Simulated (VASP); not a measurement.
# SnMo (Fm-3m) in VASP: notebook

The runs below take SnMo through single point, with PBE.

Program: VASP 6.6.1. These are calculated values, not measurements. Logs are shortened: lines on timing, memory, paths and dates and some standing lists are left out, and cuts for length are marked.

### 1 The cell of the first run

The structure is cubic, space group Fm-3m (No. 225). Conventional cell: a = 5.520 Å, b = 5.520 Å, c = 5.520 Å, α = 90.00°, β = 90.00°, γ = 90.00°. Sn (site symmetry m-3m) has 6 Mo at 2.76 Å within 3.6 Å. Mo (site symmetry m-3m) has 6 Sn at 2.76 Å within 3.6 Å.

The cell was generated, and may not be a known phase.

### 2 Single point, PBE

The input, INCAR:

```
ALGO     = Normal         # electronic algorithm
EDIFF    = 1E-6           # SCF threshold, eV
ENCUT    = 500            # plane-wave cutoff, eV
GGA      = PE             # functional
GGA_COMPAT= False        
ISIF     = 2              # what is computed and relaxed
ISMEAR   = 0              # smearing method
LASPH    = True           # aspherical terms in the spheres
LCHARG   = False          # write CHGCAR
LREAL    = False          # projectors in reciprocal space
LWAVE    = False          # write WAVECAR
NBANDS   = 21             # bands
NELM     = 120            # most SCF steps
PREC     = Accurate       # precision mode
SIGMA    = 0.1            # smearing width, eV
```

The input, KPOINTS:

```
k-points
0
Gamma
  6 6 6
```

The input, POSCAR:

```
SnMo
1.0
    0.0000000000      2.7601469748      2.7601469748
    2.7601469748      0.0000000000      2.7601469748
    2.7601469748      2.7601469748      0.0000000000
Sn Mo
1 1
Direct
    0.0000000000      0.0000000000      0.0000000000
    0.5000000000      0.5000000000      0.5000000000
```

Potentials or basis: VASP PAW PBE potentials, release 64 (Sn_d, Mo_sv).

On the command line:

```bash
$ cat potpaw_PBE.64/Sn_d/POTCAR potpaw_PBE.64/Mo_sv/POTCAR > POTCAR
$ mpirun -np 1 vasp_std > vasp.out
```

OUTCAR:

```text
EDIFF = 1E-6
   ENCUT = 500
   GGA = PE
   ISIF = 2
   ISMEAR = 0
   LASPH = True
   LREAL = False
   NELM = 120
   PREC = Accurate

 ion  position               nearest neighbor table
   1  0.000  0.000  0.000-   2 2.76   2 2.76   2 2.76   2 2.76   2 2.76   2 2.76
   2  0.500  0.500  0.500-   1 2.76   1 2.76   1 2.76   1 2.76   1 2.76   1 2.76

  LATTYP: Found a face centered cubic cell.
 ALAT       =     5.5202939496

  Lattice vectors:

 A1 = (   0.0000000000,   2.7601469748,   2.7601469748)
 A2 = (   2.7601469748,   0.0000000000,   2.7601469748)
 A3 = (   2.7601469748,   2.7601469748,   0.0000000000)

Analysis of symmetry for initial positions (statically):
=====================================================================
 Subroutine PRICEL returns:
 Original cell was already a primitive cell.

 Routine SETGRP: Setting up the symmetry group for a
 face centered cubic supercell.

 Subroutine GETGRP returns: Found 48 space group operations
 (whereof 48 operations were pure point group operations)
 out of a pool of 48 trial point group operations.

The static configuration has the point symmetry O_h .

Analysis of symmetry for dynamics (positions and initial velocities):
=====================================================================
 Subroutine PRICEL returns:
 Original cell was already a primitive cell.

 Routine SETGRP: Setting up the symmetry group for a
 face centered cubic supercell.

 Subroutine GETGRP returns: Found 48 space group operations
 (whereof 48 operations were pure point group operations)
 out of a pool of 48 trial point group operations.

The dynamic configuration has the point symmetry O_h .

 Subroutine INISYM returns: Found 48 space group operations
 (whereof 48 operations are pure point group operations),
 and found     1 'primitive' translations

----------------------------------------------------------------------------------------

                                     Primitive cell

  volume of cell :      42.0559

  direct lattice vectors                    reciprocal lattice vectors
     0.000000000  2.760146975  2.760146975    -0.181149774  0.181149774  0.181149774
     2.760146975  0.000000000  2.760146975     0.181149774 -0.181149774  0.181149774
     2.760146975  2.760146975  0.000000000     0.181149774  0.181149774 -0.181149774

  length of vectors
     3.903437286  3.903437286  3.903437286     0.313760612  0.313760612  0.313760612

[... 67 lines left out ...]
   LSORBIT =      F    spin-orbit coupling
   LASPH  =      T    aspherical Exc in radial PAW
   ENCUT  =  500.0 eV  36.75 Ry    6.06 a.u.   7.12  7.12  7.12*2*pi/ulx,y,z
   NELM   =    120;   NELMIN=  2; NELMDL= -5     # of ELM steps
   EDIFF  = 0.1E-05   stopping-criterion for ELM
   LREAL  =      F    real-space projection
   EDIFFG = 0.1E-04   stopping-criterion for IOM
   NSW    =      0    number of steps for IOM
   IBRION =     -1    ionic relax: 0-MD 1-quasi-New 2-CG
   NFREE  =      0    steps in history (QN), initial steepest desc. (CG)
   ISIF   =      2    stress and relaxation
   ISYM   =      2    0-nonsym 1-usesym 2-fastsym
   POTIM  = 0.5000    time-step for ionic-motion
   TEBEG  =    0.0;   TEEND  =   0.0 temperature during run
   PSTRESS=    0.0 pullay stress
   NELECT =      28.0000    total number of electrons
   NUPDOWN=      -1.0000    fix difference up-down
   EMIN   =  10.00;   EMAX   =-10.00  energy-range for DOS
   EFERMI =   0.00;   METHOD = LEGACY
   ISMEAR =     0;   SIGMA  =   0.10  broadening in eV -4-tet -1-fermi 0-gaus
   EFERMI_NEDOS =   21; number of points for ismear=-14 and -15
   IALGO  =     38    algorithm
   IMIX   =      4    mixing-type and parameters
     AMIX     =   0.40;   BMIX     =  1.00
     AMIX_MAG =   1.60;   BMIX_MAG =  1.00
  volume/ion in A,a.u.               =      21.03       141.90
  Fermi-wavevector in a.u.,A,eV,Ry     =   1.429504  2.701370 27.803247  2.043481
  Thomas-Fermi vector in A             =   2.549450
   LORBIT       =      0    0 simple, 1 ext, 2 COOP (PROOUT), +10 PAW based schemes
   GGA     = PE    functional components
   LHFCALC =     F    Hartree Fock is set to
   AEXX    =    0.0000 exact exchange contribution
   IVDW    =     0    specifies the selected vdW correction
   LEPSILON=     F    determine dielectric tensor
   LRPA    =     F    only Hartree local field effects (RPA)
 non-spin polarized calculation
 Gauss-broadening in eV      SIGMA  =   0.10
  energy-cutoff  :      500.00
  volume of cell :       42.06
 maximum number of plane-waves:      1090
   NGX = 15   NGY = 15   NGZ = 15

 number of electron      28.0000011 magnetization

 Free energy of the ion-electron system (eV)
  ---------------------------------------------------
  ext. energy  EPLUGINS =         0.00000000
  ---------------------------------------------------
  free energy    TOTEN  =       -12.95158847 eV

  energy without entropy =      -12.93314396  energy(sigma->0) =      -12.94236622

 E-fermi :   9.6835     XC(G=0): -11.5793

 val. band max:        9.6414477382   @ k =   0.3333   0.1667   0.0000
 cond. band min:       9.6901890809   @ k =  -0.3333   0.3333   0.0000
 fundamental gap:      0.0487413427
 Fermi energy:         9.6835318499

 k-point     1 :       0.0000    0.0000    0.0000
  band No.  band energies     occupation
      1     -51.1986      2.00000
      2     -25.3096      2.00000
      3     -25.3096      2.00000
      4     -25.3096      2.00000
      5     -11.4912      2.00000
      6     -11.4912      2.00000
[... 373 lines left out ...]
     20      19.1908      0.00000
     21      21.0798      0.00000

------------------------ aborting loop because EDIFF is reached ----------------------------------------

  FORCE on cell =-STRESS in cart. coord.  units (eV):
  Direction    XX          YY          ZZ          XY          YZ          ZX
  --------------------------------------------------------------------------------------
  -------------------------------------------------------------------------------------
  Total        0.0312498      0.0312498      0.0312498      0.0000000     -0.0000000      0.0000000
  in kB        1.1905058      1.1905058      1.1905058      0.0000000     -0.0000000      0.0000000
  external PRESSURE =       1.1905058 kB  Pullay stress =       0.0000000 kB

 VOLUME and BASIS-vectors are now :
 -----------------------------------------------------------------------------
  energy-cutoff  :      500.00
  volume of cell :       42.06
      direct lattice vectors                 reciprocal lattice vectors
     0.000000000  2.760146975  2.760146975    -0.181149774  0.181149774  0.181149774
     2.760146975  0.000000000  2.760146975     0.181149774 -0.181149774  0.181149774
     2.760146975  2.760146975  0.000000000     0.181149774  0.181149774 -0.181149774

 POSITION                                       TOTAL-FORCE (eV/Angst)
 -----------------------------------------------------------------------------------
      0.00000      0.00000      0.00000         0.000000      0.000000      0.000000
      2.76015      2.76015      2.76015        -0.000000     -0.000000     -0.000000
 -----------------------------------------------------------------------------------
    total drift:                                0.000000      0.000000      0.000000

  FREE ENERGIE OF THE ION-ELECTRON SYSTEM (eV)
  ---------------------------------------------------
  free  energy   TOTEN  =       -12.9515884689 eV

  energy  without entropy=      -12.9331439647  energy(sigma->0) =      -12.94236622
```

stdout:

```text
POSCAR found type information on POSCAR SnMo
 POSCAR found :  2 types and       2 ions
 scaLAPACK will be used
 LDA part: xc-table for (Slater+PW92), standard interpolation
 POSCAR, INCAR and KPOINTS ok, starting setup
 FFT: planning ... GRIDC
 FFT: planning ... GRID_SOFT
 FFT: planning ... GRID
 WAVECAR not read
 entering main loop
```

Wall time 12 s (1 thread of Intel Xeon 8481C, shared host); peak memory 0.16 GiB.

What came out:

* Free energy: -12.9516 eV
* Pressure: 0.1 GPa
* Band gap on the k mesh: zero (bands 14 and 15 overlap by 1.30 eV)

Levels at points of the mesh, in eV from the Fermi level:
| k point | band 11 | band 12 | band 13 | band 14 | band 15 | band 16 | band 17 | band 18 |
| --- | --- | --- | --- | --- | --- | --- | --- | --- |
| (0.00, 0.00, 0.00) | -1.05 | -1.05 | -1.05 | -0.52 | -0.52 | 3.35 | 3.35 | 3.35 |
| (0.50, 0.00, 0.00) | -5.29 | -2.72 | -2.72 | 0.13 | 0.13 | 0.97 | 5.25 | 7.31 |
| (0.50, 0.50, 0.00) | -3.36 | -2.26 | 0.06 | 0.27 | 0.27 | 0.61 | 0.61 | 2.05 |

Caveat: spin-orbit coupling is left out, which moves the levels of the heavy elements.

[end of part 1 of 2]

The gap in the log of VASP goes by the Fermi energy; the results here count the filled bands.